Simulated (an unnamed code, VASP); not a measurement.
One calculation of NbRu, two programs

```
CELL_PARAMETERS angstrom
3.00443 0.00000 0.00000
0.00000 3.00443 0.00000
0.00000 0.00000 3.36495
ATOMIC_POSITIONS crystal
Nb 0.00000 0.00000 0.00000
Ru 0.50000 0.50000 0.50000
```

Alike in both runs: task relaxation of cell and atoms; functional LDA; k mesh 14 × 14 × 12; occupations fermi-dirac, width 0.15 eV; no spin polarisation.

|  | VASP | unnamed code |
| --- | --- | --- |
| version | VASP 6.6.1 | unnamed code |
| potentials or method | VASP PAW LDA potentials, release 64 (Nb_sv, Ru_pv) | scalar-relativistic, plane waves, PAW |
| plane-wave cutoff (eV) | 600 | 420 |
| valence electrons in the cell | 27 | 29 |

The unnamed code gave:

```
gap on the k mesh at the Fermi level, each at its own relaxed structure (eV)  : none
relaxed volume (Å³/atom)                                                      : 15.20
relaxed length of the cell vector where the two differ most in proportion (Å) : 3.007
```

Problem. What did VASP give for the same quantities?

Solution. gap on the k mesh at the Fermi level, each at its own relaxed structure (eV): none; relaxed volume (Å³/atom): 15.22; relaxed length of the cell vector where the two differ most in proportion (Å): 3.009.

LDA's correlation is that of Perdew and Zunger in VASP and of Perdew and Wang (1992) in the unnamed code. A gap of «none» marks a metal or a gap that the smearing closes. VASP's potentials hold 27 valence electrons a cell and the unnamed code's 29, so a difference there can come from the potentials and not from the codes.

Time and hardware:

- unnamed code: 43 s of wall time on 1 thread of an Arm Neoverse V1, started by `dft run input.yaml --threads 1 --pin off --max-ram 3072MiB --backend cpu --events-out ev --progress --plain --runs-dir out`.

Each run was timed once on a host shared with other jobs, which can slow it. The unnamed code's time covers its whole relaxation, of 5 steps. The unnamed code was a development build.
